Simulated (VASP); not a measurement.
# GaBiO2 (Cmmm) in VASP: single point with PBE

Aim: the single point of GaBiO2 with PBE.

Everything below comes from runs of VASP 6.6.1. Logs are shortened: lines on timing, memory, paths and dates and some standing lists are left out, and cuts for length are marked.

## 1. The cell of the first run

It takes space group Cmmm (No. 65, orthorhombic). The conventional cell has a = 4.089 Å, b = 8.187 Å, c = 5.792 Å, α = 90.00°, β = 90.00°, γ = 90.00°. Within 3.8 Å of Ga (site symmetry mmm) lie 2 Bi at 2.90 Å and 8 O at 3.69 Å. Within 3.0 Å of Bi (site symmetry mmm) lie 4 O at 2.29 Å and 2 Ga at 2.90 Å. O (site symmetry 2/m) has 2 O at 2.04 Å and 2 Bi at 2.29 Å within 2.7 Å.

The cell was generated, and may not be a known phase.

## 2. Single point, PBE

Input file INCAR:

```
SYSTEM = GaBiO2
  ALGO = Normal
  EDIFF = 1E-6
  ENCUT = 600
  GGA = PE
  GGA_COMPAT = .False.
  ISIF = 2
  ISMEAR = 0
  LASPH = .True.
  LCHARG = .False.
  LREAL = .False.
  LWAVE = .False.
  NBANDS = 28
  NELM = 120
  PREC = Accurate
  SIGMA = 0.15
```

Input file KPOINTS:

```
k-points
0
Gamma
  4 4 3
  0 0 0
```

Input file POSCAR:

```
GaBiO2
1.0
    2.0444952545     -4.0936732286      0.0000000000
    2.0444952545      4.0936732286      0.0000000000
    0.0000000000      0.0000000000      5.7919988261
Ga Bi O
1 1 2
Direct
    0.0000000000      0.0000000000      0.0000000000
    0.0000000000      0.0000000000      0.5000000000
    0.0000000000      0.5000000000      0.5000000000
    0.5000000000      0.0000000000      0.5000000000
```

Potentials or basis: VASP PAW PBE potentials, release 64 (Ga_d, Bi_d, O).

Launch:

```
$ cat potpaw_PBE.64/Ga_d/POTCAR potpaw_PBE.64/Bi_d/POTCAR potpaw_PBE.64/O/POTCAR > POTCAR
$ mpirun -np 1 vasp_std > vasp.out
```

OUTCAR:

```text
SYSTEM = GaBiO2
   EDIFF = 1E-6
   ENCUT = 600
   GGA = PE
   ISIF = 2
   ISMEAR = 0
   LASPH = .True.
   LREAL = .False.
   NELM = 120
   PREC = Accurate

 ion  position               nearest neighbor table
   1  0.000  0.000  0.000-   2 2.90   2 2.90
   2  0.000  0.000  0.500-   3 2.29   4 2.29   3 2.29   4 2.29   1 2.90   1 2.90
   3  0.000  0.500  0.500-   2 2.29   2 2.29
   4  0.500  0.000  0.500-   2 2.29   2 2.29

  LATTYP: Found a base centered orthorhombic cell.
 ALAT       =     4.0889905090
 B/A-ratio  =     2.0022904038
 C/A-ratio  =     1.4164862485

  Lattice vectors:

 A1 = (   2.0444952545,  -4.0936732286,   0.0000000000)
 A2 = (   2.0444952545,   4.0936732286,   0.0000000000)
 A3 = (   0.0000000000,   0.0000000000,   5.7919988261)

Analysis of symmetry for initial positions (statically):
=====================================================================
 Subroutine PRICEL returns:
 Original cell was already a primitive cell.

 Routine SETGRP: Setting up the symmetry group for a
 base centered orthorhombic supercell.

 Subroutine GETGRP returns: Found  8 space group operations
 (whereof  8 operations were pure point group operations)
 out of a pool of  8 trial point group operations.

The static configuration has the point symmetry D_2h.

Analysis of symmetry for dynamics (positions and initial velocities):
=====================================================================
 Subroutine PRICEL returns:
 Original cell was already a primitive cell.

 Routine SETGRP: Setting up the symmetry group for a
 base centered orthorhombic supercell.

 Subroutine GETGRP returns: Found  8 space group operations
 (whereof  8 operations were pure point group operations)
 out of a pool of  8 trial point group operations.

The dynamic configuration has the point symmetry D_2h.

 Subroutine INISYM returns: Found  8 space group operations
 (whereof  8 operations are pure point group operations),
 and found     1 'primitive' translations

[... 79 lines left out ...]
   ISTART =      0    job   : 0-new  1-cont  2-samecut
   ICHARG =      2    charge: 1-file 2-atom 10-const
   ISPIN  =      1    spin polarized calculation?
   LNONCOLLINEAR =      F non collinear calculations
   LSORBIT =      F    spin-orbit coupling
   LASPH  =      T    aspherical Exc in radial PAW
   ENCUT  =  600.0 eV  44.10 Ry    6.64 a.u.   9.14  9.14 11.57*2*pi/ulx,y,z
   NELM   =    120;   NELMIN=  2; NELMDL= -5     # of ELM steps
   EDIFF  = 0.1E-05   stopping-criterion for ELM
   LREAL  =      F    real-space projection
   EDIFFG = 0.1E-04   stopping-criterion for IOM
   NSW    =      0    number of steps for IOM
   IBRION =     -1    ionic relax: 0-MD 1-quasi-New 2-CG
   NFREE  =      0    steps in history (QN), initial steepest desc. (CG)
   ISIF   =      2    stress and relaxation
   ISYM   =      2    0-nonsym 1-usesym 2-fastsym
   POTIM  = 0.5000    time-step for ionic-motion
   TEBEG  =    0.0;   TEEND  =   0.0 temperature during run
   PSTRESS=    0.0 pullay stress
   NELECT =      40.0000    total number of electrons
   NUPDOWN=      -1.0000    fix difference up-down
   EMIN   =  10.00;   EMAX   =-10.00  energy-range for DOS
   EFERMI =   0.00;   METHOD = LEGACY
   ISMEAR =     0;   SIGMA  =   0.15  broadening in eV -4-tet -1-fermi 0-gaus
   EFERMI_NEDOS =   21; number of points for ismear=-14 and -15
   IALGO  =     38    algorithm
   IMIX   =      4    mixing-type and parameters
     AMIX     =   0.40;   BMIX     =  1.00
     AMIX_MAG =   1.60;   BMIX_MAG =  1.00
  volume/ion in A,a.u.               =      24.24       163.57
  Fermi-wavevector in a.u.,A,eV,Ry     =   1.218734  2.303073 20.208903  1.485312
  Thomas-Fermi vector in A             =   2.354010
   LORBIT       =      0    0 simple, 1 ext, 2 COOP (PROOUT), +10 PAW based schemes
   GGA     = PE    functional components
   LHFCALC =     F    Hartree Fock is set to
   AEXX    =    0.0000 exact exchange contribution
   IVDW    =     0    specifies the selected vdW correction
   LEPSILON=     F    determine dielectric tensor
   LRPA    =     F    only Hartree local field effects (RPA)
 non-spin polarized calculation
 Gauss-broadening in eV      SIGMA  =   0.15
  energy-cutoff  :      600.00
  volume of cell :       96.95
 maximum number of plane-waves:      3272
 NGX is ok and might be reduce to    40

 number of electron      40.0000002 magnetization

 Free energy of the ion-electron system (eV)
  ---------------------------------------------------
  ext. energy  EPLUGINS =         0.00000000
  ---------------------------------------------------
  free energy    TOTEN  =       -15.84587370 eV

  energy without entropy =      -15.83129843  energy(sigma->0) =      -15.83858607

 E-fermi :   2.9628     XC(G=0):  -8.4943

 val. band max:        2.9469327653   @ k =  -0.2500   0.2500   0.3333
 cond. band min:       3.1055468374   @ k =   0.5000   0.2500   0.3333
 fundamental gap:      0.1586140721
 Fermi energy:         2.9627556376

 k-point     1 :       0.0000    0.0000    0.0000
  band No.  band energies     occupation
      1     -20.4904      2.00000
      2     -20.3949      2.00000
      3     -20.3856      2.00000
      4     -20.3756      2.00000
      5     -20.2417      2.00000
      6     -16.2803      2.00000
[... 423 lines left out ...]
     27       8.8819      0.00000
     28      10.5977      0.00000

------------------------ aborting loop because EDIFF is reached ----------------------------------------

  FORCE on cell =-STRESS in cart. coord.  units (eV):
  Direction    XX          YY          ZZ          XY          YZ          ZX
  --------------------------------------------------------------------------------------
  -------------------------------------------------------------------------------------
  Total       -0.0908150      0.0183295      0.0735245      0.0000000      0.0000000      0.0000000
  in kB       -1.5007567      0.3029031      1.2150244      0.0000000      0.0000000      0.0000000
  external PRESSURE =       0.0057236 kB  Pullay stress =       0.0000000 kB

 VOLUME and BASIS-vectors are now :
 -----------------------------------------------------------------------------
  energy-cutoff  :      600.00
  volume of cell :       96.95
      direct lattice vectors                 reciprocal lattice vectors
     2.044495255 -4.093673229  0.000000000     0.244559139 -0.122139695  0.000000000
     2.044495255  4.093673229  0.000000000     0.244559139  0.122139695  0.000000000
     0.000000000  0.000000000  5.791998826     0.000000000  0.000000000  0.172651969

 POSITION                                       TOTAL-FORCE (eV/Angst)
 -----------------------------------------------------------------------------------
      0.00000      0.00000      0.00000         0.000000      0.000000      0.000000
      0.00000      0.00000      2.89600        -0.000000     -0.000000      0.000000
      1.02225      2.04684      2.89600        -0.000000      0.000000      0.000000
      1.02225     -2.04684      2.89600        -0.000000     -0.000000      0.000000
 -----------------------------------------------------------------------------------
    total drift:                               -0.000000     -0.000000     -0.000000

  FREE ENERGIE OF THE ION-ELECTRON SYSTEM (eV)
  ---------------------------------------------------
  free  energy   TOTEN  =       -15.8458737033 eV

  energy  without entropy=      -15.8312984349  energy(sigma->0) =      -15.83858607
```

It took 2 min on 1 thread of Intel Xeon 8481C, shared host; peak memory 0.28 GiB.

Results:

```yaml
Free_energy: -15.8459 eV
Pressure: 0.0 GPa
Band_gap_on_the_k_mesh: zero (bands 20 and 21 overlap by 1.58 eV)
```

Stress tensor (GPa, compression positive):
```
-0.15  0.00  0.00
 0.00  0.03  0.00
 0.00  0.00  0.12
```

Levels at points of the mesh, in eV from the Fermi level:
| k point | band 17 | band 18 | band 19 | band 20 | band 21 | band 22 | band 23 | band 24 |
| --- | --- | --- | --- | --- | --- | --- | --- | --- |
| (0.00, 0.00, 0.00) | -4.98 | -3.87 | -1.22 | -1.21 | 1.81 | 2.55 | 2.78 | 5.19 |
| (0.50, 0.00, 0.00) | -2.57 | -2.44 | -2.05 | -1.39 | -1.22 | -0.91 | 1.72 | 2.03 |
| (0.50, 0.50, 0.00) | -3.02 | -2.08 | -1.21 | -0.72 | -0.48 | 1.34 | 1.85 | 4.33 |

Caveat: the k points lie up to 0.43 Å⁻¹ apart, too coarse for converged energies and pressures of a metal; spin-orbit coupling is left out, which moves the levels of the heavy elements.

The gap in the log of VASP goes by the Fermi energy; the results here count the filled bands.